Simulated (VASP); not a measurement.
Runs of VASP 6.6.1 on Al. The structure is that of space group Fm-3m (No. 225), or close to it. The cells are those of the table. 

| task | cell | cutoff (eV) | gap on the mesh (eV) | pressure (GPa) |
| --- | --- | --- | --- | --- |
| electric field gradients | a = 2.906, b = 2.906, c = 2.948 Å, angles 59.5, 59.5, 61.0°, 1 atom | 400 | none | -5.6 |
| electric field gradients | a = 2.820, b = 2.820, c = 2.862 Å, angles 59.5, 59.5, 61.0°, 1 atom | 400 | none | 0.4 |
| single point | a = 2.820, b = 2.820, c = 2.862 Å, angles 59.5, 59.5, 61.0°, 1 atom | 500 | none | (b) |
| electric field gradients | a = 2.877, b = 2.877, c = 2.891 Å, angles 59.8, 59.8, 60.3°, 1 atom | 400 | none | -3.4 |
| electric field gradients | a = 2.820, b = 2.820, c = 2.776 Å, angles 60.5, 60.5, 59.0°, 1 atom | 400 | none | 3.2 |
| single point | a = 2.877, b = 2.877, c = 2.862 Å, angles 60.2, 60.2, 59.7°, 1 atom | 500 | none | -2.7 |
| electric field gradients | a = 2.834, b = 2.834, c = 2.805 Å, angles 60.3, 60.3, 59.3°, 1 atom | 400 | none | (a) |
| electric field gradients | a = 2.848, b = 2.848, c = 2.834 Å, angles 60.2, 60.2, 59.7°, 1 atom | 400 | none | -0.5 |

Alike in all rows: level PBEsol; potentials or basis VASP PAW PBE potentials, release 64 (Al); no spin polarisation; k mesh 14 × 14 × 14; smearing fermi-dirac 0.05 eV.

**Question.** Estimate the missing entries.

**Answer.** (a) 1.2; (b) 0.5.

Caveats: the PAW data sets were made with another functional, which shifts forces and pressure a little; the cell stands under tension (at least some runs); the cell stands under pressure (at least some runs).

A gap of «none» marks levels without a gap at the run's occupations.

Run times: 8 timed runs behind this took 15 to 42 s of wall time each (median 18 s), on one MPI rank of various AMD EPYC and Intel Xeon processors. Launch command: `mpirun -np 1 vasp_std > vasp.out`. The hosts were shared, so the times are rough.
